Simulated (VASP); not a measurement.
# Fe (Fm-3m) in VASP: notebook

The runs below take Fe through single point, with LDA.

Program: VASP 6.6.1. These are calculated values, not measurements. Logs are shortened: lines on timing, memory, paths and dates and some standing lists are left out, and cuts for length are marked.

**1. The cell of the first run**

The structure is cubic, space group Fm-3m (No. 225). The conventional cell has a = 3.282 Å, b = 3.282 Å, c = 3.282 Å, α = 90.00°, β = 90.00°, γ = 90.00°. Fe (site symmetry m-3m) has 12 Fe at 2.32 Å within 3.1 Å.

**2. Single point, LDA (volume scaled by 0.92)**

Input file INCAR:

```
ALGO     = Normal         # electronic algorithm
EDIFF    = 1E-7           # SCF threshold, eV
ENCUT    = 520            # plane-wave cutoff, eV
ISIF     = 2              # what is computed and relaxed
ISMEAR   = -1             # smearing method
LASPH    = True           # aspherical terms in the spheres
LCHARG   = False          # write CHGCAR
LREAL    = False          # projectors in reciprocal space
LWAVE    = False          # write WAVECAR
NBANDS   = 10             # bands
NELM     = 80             # most SCF steps
PREC     = Accurate       # precision mode
SIGMA    = 0.1            # smearing width, eV
```

Input file KPOINTS:

```
k-points
0
Gamma
  18 18 18
```

Input file POSCAR:

```
Fe
1.0
    0.0000000000      1.6412341585      1.6412341585
    1.6412341585      0.0000000000      1.6412341585
    1.6412341585      1.6412341585      0.0000000000
Fe
1
Direct
    0.0000000000      0.0000000000      0.0000000000
```

Potentials or basis: VASP PAW LDA potentials, release 64 (Fe).

Launch:

```console
cat potpaw_LDA.64/Fe/POTCAR > POTCAR
mpirun -np 1 vasp_std > vasp.out
```

OUTCAR:

```text
EDIFF = 1E-7
   ENCUT = 520
   ISIF = 2
   ISMEAR = -1
   LASPH = True
   LREAL = False
   NELM = 80
   PREC = Accurate

 ion  position               nearest neighbor table
   1  0.000  0.000  0.000-

  LATTYP: Found a face centered cubic cell.
 ALAT       =     3.2824683170

  Lattice vectors:

 A1 = (   0.0000000000,   1.6412341585,   1.6412341585)
 A2 = (   1.6412341585,   0.0000000000,   1.6412341585)
 A3 = (   1.6412341585,   1.6412341585,   0.0000000000)

Analysis of symmetry for initial positions (statically):
=====================================================================
 Subroutine PRICEL returns:
 Original cell was already a primitive cell.

 Routine SETGRP: Setting up the symmetry group for a
 face centered cubic supercell.

 Subroutine GETGRP returns: Found 48 space group operations
 (whereof 48 operations were pure point group operations)
 out of a pool of 48 trial point group operations.

The static configuration has the point symmetry O_h .

Analysis of symmetry for dynamics (positions and initial velocities):
=====================================================================
 Subroutine PRICEL returns:
 Original cell was already a primitive cell.

 Routine SETGRP: Setting up the symmetry group for a
 face centered cubic supercell.

 Subroutine GETGRP returns: Found 48 space group operations
 (whereof 48 operations were pure point group operations)
 out of a pool of 48 trial point group operations.

The dynamic configuration has the point symmetry O_h .

 Subroutine INISYM returns: Found 48 space group operations
 (whereof 48 operations are pure point group operations),
 and found     1 'primitive' translations

----------------------------------------------------------------------------------------

                                     Primitive cell

  volume of cell :       8.8418

  direct lattice vectors                    reciprocal lattice vectors
     0.000000000  1.641234159  1.641234159    -0.304648790  0.304648790  0.304648790
     1.641234159  0.000000000  1.641234159     0.304648790 -0.304648790  0.304648790
     1.641234159  1.641234159  0.000000000     0.304648790  0.304648790 -0.304648790

  length of vectors
     2.321055606  2.321055606  2.321055606     0.527667182  0.527667182  0.527667182

  position of ions in fractional coordinates (direct lattice)
     0.000000000  0.000000000  0.000000000

  ion indices of the primitive-cell ions
   primitive index   ion index
                 1           1

----------------------------------------------------------------------------------------

 KPOINTS: k-points

Automatic generation of k-mesh.
 Grid dimensions read from file:
 generate k-points for:   18   18   18

 Generating k-lattice:

  Cartesian coordinates                     Fractional coordinates (reciprocal lattice)
    -0.016924933  0.016924933  0.016924933     0.055555556  0.000000000  0.000000000
     0.016924933 -0.016924933  0.016924933     0.000000000  0.055555556  0.000000000
     0.016924933  0.016924933 -0.016924933     0.000000000  0.000000000  0.055555556

  Length of vectors
     0.029314843  0.029314843  0.029314843

  Shift w.r.t. Gamma in fractional coordinates (k-lattice)
     0.000000000  0.000000000  0.000000000

 Subroutine IBZKPT returns following result:
 ===========================================

 Found    195 irreducible k-points:

 Following reciprocal coordinates:
            Coordinates               Weight
  0.000000  0.000000  0.000000      1.000000
  0.055556  0.000000  0.000000      8.000000
  0.111111  0.000000  0.000000      8.000000
  0.166667  0.000000  0.000000      8.000000
  0.222222  0.000000  0.000000      8.000000
  0.277778  0.000000  0.000000      8.000000
[... 16 lines left out ...]
 -0.277778  0.055556  0.000000     24.000000
 -0.222222  0.055556  0.000000     24.000000
 [... further k-points ...]
   k-points           NKPTS =    195   k-points in BZ     NKDIM =    195   number of bands    NBANDS=     10
   number of dos      NEDOS =    301   number of ions     NIONS =      1
   total plane-waves  NPLWV =   5832
   dimension x,y,z NGX =    18 NGY =   18 NGZ =   18
   dimension x,y,z NGXF=    36 NGYF=   36 NGZF=   36
   ions per type =               1
   NGX,Y,Z   is equivalent  to a cutoff of  12.89, 12.89, 12.89 a.u.
   NGXF,Y,Z  is equivalent  to a cutoff of  25.79, 25.79, 25.79 a.u.
 SYSTEM =  unknown system
   PREC   = accura    normal or accurate (medium, high low for compatibility)
   ISTART =      0    job   : 0-new  1-cont  2-samecut
   ICHARG =      2    charge: 1-file 2-atom 10-const
   ISPIN  =      1    spin polarized calculation?
   LNONCOLLINEAR =      F non collinear calculations
   LSORBIT =      F    spin-orbit coupling
   LASPH  =      T    aspherical Exc in radial PAW
   ENCUT  =  520.0 eV  38.22 Ry    6.18 a.u.   4.32  4.32  4.32*2*pi/ulx,y,z
   NELM   =     80;   NELMIN=  2; NELMDL= -5     # of ELM steps
   EDIFF  = 0.1E-06   stopping-criterion for ELM
   LREAL  =      F    real-space projection
   EDIFFG = 0.1E-05   stopping-criterion for IOM
   NSW    =      0    number of steps for IOM
   IBRION =     -1    ionic relax: 0-MD 1-quasi-New 2-CG
   NFREE  =      0    steps in history (QN), initial steepest desc. (CG)
   ISIF   =      2    stress and relaxation
   ISYM   =      2    0-nonsym 1-usesym 2-fastsym
   POTIM  = 0.5000    time-step for ionic-motion
   TEBEG  =    0.0;   TEEND  =   0.0 temperature during run
   PSTRESS=    0.0 pullay stress
   NELECT =       8.0000    total number of electrons
   NUPDOWN=      -1.0000    fix difference up-down
   EMIN   =  10.00;   EMAX   =-10.00  energy-range for DOS
   EFERMI =   0.00;   METHOD = LEGACY
   ISMEAR =    -1;   SIGMA  =   0.10  broadening in eV -4-tet -1-fermi 0-gaus
   EFERMI_NEDOS =   21; number of points for ismear=-14 and -15
   IALGO  =     38    algorithm
   IMIX   =      4    mixing-type and parameters
     AMIX     =   0.40;   BMIX     =  1.00
     AMIX_MAG =   1.60;   BMIX_MAG =  1.00
  volume/ion in A,a.u.               =       8.84        59.67
  Fermi-wavevector in a.u.,A,eV,Ry     =   1.583401  2.992194 34.111971  2.507159
  Thomas-Fermi vector in A             =   2.683177
   LORBIT       =      0    0 simple, 1 ext, 2 COOP (PROOUT), +10 PAW based schemes
   GGA     = CA    functional components
   LHFCALC =     F    Hartree Fock is set to
   AEXX    =    0.0000 exact exchange contribution
   IVDW    =     0    specifies the selected vdW correction
   LEPSILON=     F    determine dielectric tensor
   LRPA    =     F    only Hartree local field effects (RPA)
 non-spin polarized calculation
  energy-cutoff  :      520.00
  volume of cell :        8.84
 maximum number of plane-waves:       259
 NGX is ok and might be reduce to    18
   NGX =  9   NGY =  9   NGZ =  9

 number of electron       8.0000007 magnetization

 Free energy of the ion-electron system (eV)
  ---------------------------------------------------
  ext. energy  EPLUGINS =         0.00000000
  ---------------------------------------------------
  free energy    TOTEN  =        -9.27508755 eV

  energy without entropy =       -9.22948408  energy(sigma->0) =       -9.25228582

 E-fermi :   8.4631     XC(G=0): -14.9154

 val. band max:        8.4439363349   @ k =   0.3333   0.2778   0.0000
 cond. band min:       8.4682584491   @ k =   0.1667   0.0556   0.0000
 fundamental gap:      0.0243221141
 Fermi energy:         8.4631495061

 k-point     1 :       0.0000    0.0000    0.0000
  band No.  band energies     occupation
      1      -1.1509      2.00000
      2       6.4277      2.00000
      3       6.4277      2.00000
      4       6.4277      2.00000
      5       8.3831      1.38025
      6       8.3831      1.38025
      7      33.0614      0.00000
      8      39.5684      0.00000
      9      39.5684      0.00000
     10      39.5684      0.00000

 k-point     2 :       0.0556    0.0000    0.0000
  band No.  band energies     occupation
      1      -1.0020      2.00000
      2       6.3655      2.00000
      3       6.4757      2.00000
      4       6.4757      2.00000
      5       8.3583      1.48104
      6       8.3583      1.48104
      7      33.0013      0.00000
      8      37.9696      0.00000
      9      39.4855      0.00000
     10      39.4855      0.00000

 k-point     3 :       0.1111    0.0000    0.0000
  band No.  band energies     occupation
      1      -0.5669      2.00000
      2       6.1992      2.00000
      3       6.6001      2.00000
      4       6.6001      2.00000
      5       8.3048      1.65945
      6       8.3048      1.65945
      7      32.4760      0.00000
      8      35.7187      0.00000
      9      39.2870      0.00000
     10      39.2870      0.00000

 k-point     4 :       0.1667    0.0000    0.0000
  band No.  band energies     occupation
      1       0.1136      2.00000
      2       5.9891      2.00000
      3       6.7367      2.00000
      4       6.7367      2.00000
      5       8.2893      1.70101
      6       8.2893      1.70101
      7      30.6600      0.00000
      8      34.5663      0.00000
      9      39.0579      0.00000
     10      39.0579      0.00000
[... 222 lines left out ...]
 k-point    22 :      -0.3333    0.0556    0.0000
  band No.  band energies     occupation
      1       2.5993      2.00000
      2       6.4601      2.00000
      3       6.5284      2.00000
      4       6.5874      2.00000
      5       8.9568      0.01426
      6       9.6103      0.00002
      7      22.2297      0.00000
      8      32.0404      0.00000
      9      36.7594      0.00000
     10      40.1098      0.00000

 k-point    23 :      -0.2778    0.0556    0.0000
  band No.  band energies     occupation
      1       2.1302      2.00000
      2       5.9141      2.00000
      3       6.6315      2.00000
      4       6.7395      2.00000
      5       8.5475      0.60152
      6       9.1842      0.00148
      7      24.6735      0.00000
      8      32.5642      0.00000
      9      37.1536      0.00000
     10      40.5686      0.00000

 k-point    24 :      -0.2222    0.0556    0.0000
  band No.  band energies     occupation
      1       1.3572      2.00000
      2       5.7392      2.00000
      3       6.7603      2.00000
      4       6.8532      2.00000
      5       8.2108      1.85152
      6       8.8086      0.06125
      7      27.2912      0.00000
      8      33.1107      0.00000
      9      37.6398      0.00000
     10      40.5198      0.00000

 [... further k-points ...]
[... 5 lines left out ...]
  --------------------------------------------------------------------------------------
  -------------------------------------------------------------------------------------
  Total        1.8899314      1.8899314      1.8899314      0.0000000      0.0000000      0.0000000
  in kB      342.4640568    342.4640568    342.4640568      0.0000000      0.0000000      0.0000000
  external PRESSURE =     342.4640568 kB  Pullay stress =       0.0000000 kB

 VOLUME and BASIS-vectors are now :
 -----------------------------------------------------------------------------
  energy-cutoff  :      520.00
  volume of cell :        8.84
      direct lattice vectors                 reciprocal lattice vectors
     0.000000000  1.641234159  1.641234159    -0.304648790  0.304648790  0.304648790
     1.641234159  0.000000000  1.641234159     0.304648790 -0.304648790  0.304648790
     1.641234159  1.641234159  0.000000000     0.304648790  0.304648790 -0.304648790

 POSITION                                       TOTAL-FORCE (eV/Angst)
 -----------------------------------------------------------------------------------
      0.00000      0.00000      0.00000         0.000000      0.000000      0.000000
 -----------------------------------------------------------------------------------
    total drift:                                0.000000     -0.000000      0.000000

  FREE ENERGIE OF THE ION-ELECTRON SYSTEM (eV)
  ---------------------------------------------------
  free  energy   TOTEN  =        -9.2750875538 eV

  energy  without entropy=       -9.2294840778  energy(sigma->0) =       -9.25228582
```

Run time: 31 s. Hardware: 1 thread of AMD EPYC 7R13, shared host; peak memory 0.1 GiB.

Results:

* Free energy: -9.2751 eV
* Pressure: 34.2 GPa
* Band gap on the k mesh: zero (band 4 reaches 10.06 eV, above the bottom of band 5 at 7.59 eV)

Caveat: the run has no spin polarisation.

**3. Single point, LDA (volume scaled by 0.96)**

Input file INCAR:

```
SYSTEM = Fe
PREC = Accurate
ENCUT = 520
EDIFF = 1E-6
ISMEAR = -1
SIGMA = 0.1
LREAL = .False.
LASPH = .True.
NELM = 80
ALGO = Normal
ISIF = 2
LWAVE = .False.
LCHARG = .False.
NBANDS = 10
```

Input file KPOINTS:

```
Automatic mesh
0
Gamma
  18 18 18
  0 0 0
```

Input file POSCAR:

```
Fe
1.0
    0.0000000000      1.6646835288      1.6646835288
    1.6646835288      0.0000000000      1.6646835288
    1.6646835288      1.6646835288      0.0000000000
Fe
1
Direct
    0.0000000000      0.0000000000      0.0000000000
```

Potentials or basis: VASP PAW LDA potentials, release 64 (Fe).

Launch:

```console
cat potpaw_LDA.64/Fe/POTCAR > POTCAR
mpirun -np 1 vasp_std > vasp.out
```

Run time: 38 s. Hardware: 1 thread of AMD EPYC 7R13, shared host; peak memory 0.1 GiB.

Results (log left out):

| Item | Value |
| --- | --- |
| Free energy | -9.3334 eV |
| Pressure | 15.1 GPa |
| Band gap on the k mesh | zero (band 4 reaches 9.40 eV, above the bottom of band 5 at 7.09 eV) |

Levels at points of the mesh, in eV from the Fermi level:
| k point | band 1 | band 2 | band 3 | band 4 | band 5 | band 6 | band 7 | band 8 |
| --- | --- | --- | --- | --- | --- | --- | --- | --- |
| (0.00, 0.00, 0.00) | -9.37 | -1.91 | -1.91 | -1.91 | -0.08 | -0.08 | 24.25 | 30.43 |
| (0.50, 0.00, 0.00) | -5.48 | -2.02 | -2.02 | 0.29 | 1.17 | 1.17 | 9.46 | 22.79 |
| (0.50, 0.50, 0.00) | -5.70 | -4.89 | 1.14 | 1.50 | 1.50 | 3.62 | 13.02 | 17.40 |

Caveat: the run has no spin polarisation.

(Continued in part 2 of 3.)
